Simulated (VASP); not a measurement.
A run of VASP 6.6.1 is set up as follows.

Contents of POSCAR:

```
GaB
1.0
    2.7182400000      0.0000000000      0.0000000000
    0.0000000000      2.7182400000      0.0000000000
    0.0000000000      0.0000000000      3.2362100000
Ga B
1 1
Direct
    0.5000000000      0.5000000000      0.5000000000
    0.0000000000      0.0000000000      0.0000000000
```

INCAR.step1

```
  PREC = Accurate
  ENCUT = 520
  EDIFF = 1E-5
  ISMEAR = -1
  SIGMA = 0.05
  LREAL = False
  LASPH = True
  NELM = 80
  ALGO = Normal
  ISIF = 2
  LWAVE = True
  LCHARG = False
  GGA = PE
  NBANDS = 15
```

Contents of INCAR.step2:

```
  PREC = Accurate
  ENCUT = 520
  EDIFF = 1E-6
  ISMEAR = -1
  SIGMA = 0.05
  LREAL = False
  LASPH = True
  NELM = 80
  ALGO = Normal
  ISIF = 2
  LWAVE = False
  LCHARG = False
  GGA = PE
  LHFCALC = True
  HFSCREEN = 0.2079
  PRECFOCK = Normal
  ISTART = 1
  NBANDS = 15
```

The input KPOINTS:

```
regular mesh
0
Gamma
  5 5 4
```

Potentials or basis: VASP PAW PBE potentials, release 64 (Ga_d, B).

Run with:

```console
$ cat potpaw_PBE.64/Ga_d/POTCAR potpaw_PBE.64/B/POTCAR > POTCAR
$ cp INCAR.step1 INCAR
$ mpirun -np 1 vasp_std > vasp.out
$ cp INCAR.step2 INCAR
$ mpirun -np 1 vasp_std > vasp.out
```

(1) What does it give for the pressure?

(2) What does it give for the band gap on the k mesh?

Answers

(1) -3.8 GPa.

(2) zero (bands 8 and 9 overlap by 7.86 eV).

Caveat: the k points lie up to 0.49 Å⁻¹ apart, too coarse for converged energies and pressures of a metal; the PAW data sets were made with another functional, which shifts forces and pressure a little.

Timing: the HSE06 single point behind this (2 atoms in its input) took 6.5 min on one MPI rank of Intel Xeon Platinum 8124M (Skylake/Cascade Lake). The host was shared, so the time is rough.
